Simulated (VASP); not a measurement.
# AlAs (F-43m) in VASP: single point with HSE06

Aim: the single point of AlAs with HSE06.

Program: VASP 6.6.1. These are calculated values, not measurements. Logs are shortened: lines on timing, memory, paths and dates and some standing lists are left out, and cuts for length are marked.

## Step 1: The cell of the first run

It takes space group F-43m (No. 216, cubic). The conventional cell has a = 5.661 Å, b = 5.661 Å, c = 5.661 Å, α = 90.00°, β = 90.00°, γ = 90.00°. Within 3.2 Å of As (site symmetry -43m) lie 4 Al at 2.45 Å. Within 3.2 Å of Al (site symmetry -43m) lie 4 As at 2.45 Å.

## Step 2: Single point, HSE06

POSCAR

```
AlAs
1.0
    0.0000000000      2.8304000000      2.8304000000
    2.8304000000      0.0000000000      2.8304000000
    2.8304000000      2.8304000000      0.0000000000
As Al
1 1
Direct
    0.7500000000      0.7500000000      0.7500000000
    0.0000000000      0.0000000000      0.0000000000
```

INCAR.step1

```
SYSTEM = AlAs
PREC     = Accurate       ! precision mode
ENCUT    = 400            ! plane-wave cutoff, eV
EDIFF    = 1E-5           ! SCF threshold, eV
ISMEAR   = -1             ! smearing method
SIGMA    = 0.05           ! smearing width, eV
LREAL    = .FALSE.        ! projectors in reciprocal space
LASPH    = .TRUE.         ! aspherical terms in the spheres
NELM     = 120            ! most SCF steps
ALGO     = Normal         ! electronic algorithm
ISIF     = 2              ! what is computed and relaxed
LWAVE    = .TRUE.         ! write WAVECAR
LCHARG   = .FALSE.        ! write CHGCAR
NBANDS   = 11             ! bands
GGA      = PE             ! functional
GGA_COMPAT= .FALSE.
```

INCAR.step2

```
SYSTEM = AlAs
PREC     = Accurate       ! precision mode
ENCUT    = 400            ! plane-wave cutoff, eV
EDIFF    = 1E-6           ! SCF threshold, eV
ISMEAR   = -1             ! smearing method
SIGMA    = 0.05           ! smearing width, eV
LREAL    = .FALSE.        ! projectors in reciprocal space
LASPH    = .TRUE.         ! aspherical terms in the spheres
NELM     = 120            ! most SCF steps
ALGO     = Normal         ! electronic algorithm
ISIF     = 2              ! what is computed and relaxed
LWAVE    = .FALSE.        ! write WAVECAR
LCHARG   = .FALSE.        ! write CHGCAR
GGA      = PE             ! functional
LHFCALC  = .TRUE.         ! exact exchange
HFSCREEN = 0.2079         ! screening, 1/A
PRECFOCK = Normal       
NBANDS   = 11             ! bands
ISTART   = 1            
GGA_COMPAT= .FALSE.
```

KPOINTS

```
regular mesh
0
G
  6 6 6
  0 0 0
```

Potentials or basis: VASP PAW PBE potentials, release 64 (As, Al).

Launch:

```bash
$ cat potpaw_PBE.64/As/POTCAR potpaw_PBE.64/Al/POTCAR > POTCAR
$ cp INCAR.step1 INCAR
$ mpirun -np 1 vasp_std > vasp.out
$ cp INCAR.step2 INCAR
$ mpirun -np 1 vasp_std > vasp.out
```

OUTCAR:

```text
SYSTEM = AlAs
   PREC = Accurate
   ENCUT = 400
   EDIFF = 1E-6
   ISMEAR = -1
   LREAL = .FALSE.
   LASPH = .TRUE.
   NELM = 120
   ISIF = 2
   GGA = PE
   LHFCALC = .TRUE.
   HFSCREEN = 0.2079
   PRECFOCK = Normal
   ISTART = 1

 ion  position               nearest neighbor table
   1  0.750  0.750  0.750-   2 2.45   2 2.45   2 2.45   2 2.45
   2  0.000  0.000  0.000-   1 2.45   1 2.45   1 2.45   1 2.45

  LATTYP: Found a face centered cubic cell.
 ALAT       =     5.6608000000

  Lattice vectors:

 A1 = (   0.0000000000,   2.8304000000,   2.8304000000)
 A2 = (   2.8304000000,   0.0000000000,   2.8304000000)
 A3 = (   2.8304000000,   2.8304000000,   0.0000000000)

Analysis of symmetry for initial positions (statically):
=====================================================================
 Subroutine PRICEL returns:
 Original cell was already a primitive cell.

 Routine SETGRP: Setting up the symmetry group for a
 face centered cubic supercell.

 Subroutine GETGRP returns: Found 24 space group operations
 (whereof 24 operations were pure point group operations)
 out of a pool of 48 trial point group operations.

The static configuration has the point symmetry T_d .

Analysis of symmetry for dynamics (positions and initial velocities):
=====================================================================
 Subroutine PRICEL returns:
 Original cell was already a primitive cell.

 Routine SETGRP: Setting up the symmetry group for a
 face centered cubic supercell.

 Subroutine GETGRP returns: Found 24 space group operations
 (whereof 24 operations were pure point group operations)
 out of a pool of 48 trial point group operations.

The dynamic configuration has the point symmetry T_d .

 Subroutine INISYM returns: Found 24 space group operations
 (whereof 24 operations are pure point group operations),
 and found     1 'primitive' translations

----------------------------------------------------------------------------------------

                                     Primitive cell

  volume of cell :      45.3496

  direct lattice vectors                    reciprocal lattice vectors
[... 88 lines left out ...]
   PSTRESS=    0.0 pullay stress
   NELECT =       8.0000    total number of electrons
   NUPDOWN=      -1.0000    fix difference up-down
   EMIN   =  10.00;   EMAX   =-10.00  energy-range for DOS
   EFERMI =   0.00;   METHOD = LEGACY
   ISMEAR =    -1;   SIGMA  =   0.05  broadening in eV -4-tet -1-fermi 0-gaus
   EFERMI_NEDOS =   21; number of points for ismear=-14 and -15
   IALGO  =     38    algorithm
   IMIX   =      1    mixing-type and parameters
     AMIX     =   0.40;   BMIX     =  1.00
     AMIX_MAG =   1.60;   BMIX_MAG =  1.00
  volume/ion in A,a.u.               =      22.67       153.02
  Fermi-wavevector in a.u.,A,eV,Ry     =   0.918150  1.735052 11.469706  0.843000
  Thomas-Fermi vector in A             =   2.043199
   LORBIT       =      0    0 simple, 1 ext, 2 COOP (PROOUT), +10 PAW based schemes
   GGA     = PE    functional components
   LHFCALC =     T    Hartree Fock is set to
   PRECFOCK=normal    Normal, Fast or Accurate (Low or Medium for compatibility)
   ENCUT4O =  -1.0   cutoff for four orbital integrals eV
   NKREDX  =     1    reduce k-point grid by
   NKREDY  =     1    reduce k-point grid by
   NKREDZ  =     1    reduce k-point grid by
   AEXX    =    0.2500 exact exchange contribution
   HFSCREEN=    0.2079 screening length (either q_TF or 0.3 A-1)
   HFSCREENC=   0.2079 screening length for correlation (either q_TF or 0.3 A-1)
   ENCUTFOCK=  -1.0 apply spherical cutoff to Coloumb kernel
   IVDW    =     0    specifies the selected vdW correction
   LEPSILON=     F    determine dielectric tensor
   LRPA    =     F    only Hartree local field effects (RPA)
 non-spin polarized calculation
  energy-cutoff  :      400.00
  volume of cell :       45.35
 maximum number of plane-waves:       869
 NGX is ok and might be reduce to    28
  NGX = 20; NGY = 20; NGZ = 20

 number of electron       7.9999999 magnetization

 Free energy of the ion-electron system (eV)
  ---------------------------------------------------
  ext. energy  EPLUGINS =         0.00000000
  ---------------------------------------------------
  free energy    TOTEN  =       -10.96399807 eV

  energy without entropy =      -10.96399807  energy(sigma->0) =      -10.96399807

 E-fermi :   4.4499     XC(G=0):  -7.5520

 val. band max:        3.4297563919   @ k =   0.0000   0.0000   0.0000
 cond. band min:       5.5177616127   @ k =   0.5000   0.5000   0.0000
 fundamental gap:      2.0880052208
 Fermi energy:         4.4498986551

 k-point     1 :       0.0000    0.0000    0.0000
  band No.  band energies     occupation
      1      -9.6518      2.00000
      2       3.4298      2.00000
      3       3.4298      2.00000
      4       3.4298      2.00000
      5       6.3609      0.00000
      6       8.5773      0.00000
      7       8.5773      0.00000
      8       8.5773      0.00000
      9      13.3154      0.00000
     10      13.5184      0.00000
     11      13.5184      0.00000
[... 197 lines left out ...]
 k-point    16 :      -0.3333    0.5000    0.1667
  band No.  band energies     occupation
      1      -7.3951      2.00000
      2      -2.2793      2.00000
      3       0.2393      2.00000
      4       0.5268      2.00000
      5       7.3404      0.00000
      6       8.3607      0.00000
      7      11.6229      0.00000
      8      12.3182      0.00000
      9      15.3197      0.00000
     10      17.0137      0.00000
     11      17.3237      0.00000

------------------------ aborting loop because EDIFF is reached ----------------------------------------

  FORCE on cell =-STRESS in cart. coord.  units (eV):
  Direction    XX          YY          ZZ          XY          YZ          ZX
  --------------------------------------------------------------------------------------
  -------------------------------------------------------------------------------------
  Total        0.1823839      0.1823839      0.1823839     -0.0000000      0.0000000     -0.0000000
  in kB        6.4435262      6.4435262      6.4435262     -0.0000000      0.0000000     -0.0000000
  external PRESSURE =       6.4435262 kB  Pullay stress =       0.0000000 kB

 VOLUME and BASIS-vectors are now :
 -----------------------------------------------------------------------------
  energy-cutoff  :      400.00
  volume of cell :       45.35
      direct lattice vectors                 reciprocal lattice vectors
     0.000000000  2.830400000  2.830400000    -0.176653477  0.176653477  0.176653477
     2.830400000  0.000000000  2.830400000     0.176653477 -0.176653477  0.176653477
     2.830400000  2.830400000  0.000000000     0.176653477  0.176653477 -0.176653477

 POSITION                                       TOTAL-FORCE (eV/Angst)
 -----------------------------------------------------------------------------------
      4.24560      4.24560      4.24560         0.000000      0.000000      0.000000
      0.00000      0.00000      0.00000        -0.000000     -0.000000     -0.000000
 -----------------------------------------------------------------------------------
    total drift:                               -0.000000     -0.000000     -0.000000

  FREE ENERGIE OF THE ION-ELECTRON SYSTEM (eV)
  ---------------------------------------------------
  free  energy   TOTEN  =       -10.9639980667 eV

  energy  without entropy=      -10.9639980666  energy(sigma->0) =      -10.96399807
```

Run time: 5.3 min. Hardware: 1 thread of Intel Xeon Platinum 8488C (Sapphire Rapids), shared host; peak memory 0.26 GiB.

Results:

```
Free energy            : -10.9640 eV
Pressure               : 0.6 GPa
Band gap on the k mesh : 2.09 eV (least direct gap 2.93 eV)
```

Caveat: the PAW data sets were made with another functional, which shifts forces and pressure a little.
